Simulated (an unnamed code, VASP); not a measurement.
## One calculation of Cu, two programs

INCAR

```
SYSTEM = Cu
PREC = Accurate
ENCUT = 520
EDIFF = 1E-6
ISMEAR = 0
SIGMA = 0.15
LREAL = .FALSE.
LASPH = .TRUE.
NELM = 80
ALGO = Fast
ISIF = 2
LWAVE = .FALSE.
LCHARG = .TRUE.
GGA = PE
LELF = .TRUE.
LVHAR = .TRUE.
NBANDS = 18
```

File KPOINTS:

```
regular mesh
0
G
  20 20 12
  0 0 0
```

The input POSCAR:

```
Cu
1.0
   -1.4732621048      1.4732621048      1.3819816208
    1.4732621048     -1.4732621048      1.3819816208
    2.9465242096      2.9465242096      0.0000000000
Cu
2
Direct
   -0.0230446282     -0.0934547504      0.0000000000
    0.5230446282      0.5934547504      0.5000000000
```

Input for the unnamed code:

```yaml
crystal:
  lattice:
    - [-1.4732621048, 1.4732621048, 1.3819816208]
    - [1.4732621048, -1.4732621048, 1.3819816208]
    - [2.9465242096, 2.9465242096, 0.0]
  atoms:
    - { symbol: Cu, position: [-0.0230446282, -0.0934547504, 0.0] }
    - { symbol: Cu, position: [0.5230446282, 0.5934547504, 0.5] }
basis:
  ecutwfc: 520.0
kpoints:
  mp_grid: { grid: [20, 20, 12] }
hamiltonian:
  xc: pbe
  pseudopotentials: { kind: paw, paw: { folder: soft_1 } }
scf:
  occupations: { method: gaussian, width: 0.15 }
output:
  forces: true
  stress: true
  eigenvalues: true
```

Change from the starting cell: mode 1 frozen in at -0.147 Å and mode 5 at -0.161 Å (largest displacements).

Alike in both runs: task single point; functional PBE; k mesh 20 × 20 × 12; occupations gaussian, width 0.15 eV; no spin polarisation.

|  | VASP | unnamed code |
| --- | --- | --- |
| version | VASP 6.6.1 | unnamed code |
| potentials or method | VASP PAW PBE potentials, release 64 (Cu) | scalar-relativistic, plane waves, PAW |
| plane-wave cutoff (eV) | 520 | 520 |
| valence electrons in the cell | 22 | 38 |

```csv
,VASP,unnamed code,unnamed code less VASP
gap on the k mesh at the Fermi level (eV),none,none,-
pressure (GPa),3.7,2.5,-1.16
"traceless stress, the component that is largest in VASP (GPa)",-3.65,-3.66,-0.013
rms of the force components (eV/Å),0.466,0.466,+0.0001
```

Atom by atom the forces differ by 0.000 eV/Å (rms over components). A gap of «none» marks a metal or a gap that the smearing closes. With one functional, cell and mesh, what is left measures potentials, basis and numerics. VASP's potentials hold 22 valence electrons a cell and the unnamed code's 38, so a difference there can come from the potentials and not from the codes.

Time and hardware:

- unnamed code: 53 s of wall time on 2 threads of an Arm Neoverse N1, started by `dft run input.yaml --threads 2 --pin off --max-ram 4096MiB --backend cpu --events-out ev --progress --plain --runs-dir out`.

Each run was timed once on a shared host, so it is rough. A time includes anything else that the run computed. The unnamed code was a development build.
